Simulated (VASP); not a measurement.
Wanted: the native input for a VASP 6.6.1 run.

* Task: single point
* Functional: PBE
* Dispersion: D3(BJ)
* Potentials or basis: VASP PAW PBE potentials, release 64 (Ba_sv, O_h)
* Cutoff: 1340 eV
* k mesh: 8 × 8 × 8
* Occupations: gaussian, width 0.01 eV
* Spin: no spin polarisation
* Dipole correction: no
* Further INCAR settings: ALGO = Normal; EDIFF = 1e-06; NBANDS = 15

The structure of BaO lies in POSCAR:

```
BaO
1.0
    0.0000000000      2.8558717560      2.8558717560
    2.8558717560      0.0000000000      2.8558717560
    2.8558717560      2.8558717560      0.0000000000
Ba O
1 1
Direct
    0.0000000000      0.0000000000      0.0000000000
    0.5000000000      0.5000000000      0.5000000000
```

The input as run:

INCAR

```
SYSTEM = BaO
PREC     = Accurate       ! precision mode
ENCUT    = 1340           ! plane-wave cutoff, eV
EDIFF    = 1E-6           ! SCF threshold, eV
ISMEAR   = 0              ! smearing method
SIGMA    = 0.01           ! smearing width, eV
LREAL    = .False.        ! projectors in reciprocal space
LASPH    = .True.         ! aspherical terms in the spheres
NELM     = 120            ! most SCF steps
ALGO     = Normal         ! electronic algorithm
ISIF     = 2              ! what is computed and relaxed
LWAVE    = .False.        ! write WAVECAR
LCHARG   = .False.        ! write CHGCAR
GGA      = PE             ! functional
IVDW     = 12             ! dispersion correction
NBANDS   = 15             ! bands
GGA_COMPAT= .False.
```

KPOINTS

```
Automatic mesh
0
Gamma
  8 8 8
  0 0 0
```

Potentials or basis: VASP PAW PBE potentials, release 64 (Ba_sv, O_h).

Command:

```sh
$ cat potpaw_PBE.64/Ba_sv/POTCAR potpaw_PBE.64/O_h/POTCAR > POTCAR
$ mpirun -np 1 vasp_std > vasp.out
```

Results of the run:

```yaml
Pressure: -4.6 GPa
Band_gap_on_the_k_mesh: 2.24 eV
Dispersion_energy_per_atom: -0.206 eV
```

Caveat: the cell stands under tension; spin-orbit coupling is left out, which moves the levels of the heavy elements.

Run time: 51 s on 1 thread of Intel(R) Xeon(R) Platinum 8488C (Sapphire Rapids), with other jobs on the host, peak memory 0.37 GiB.
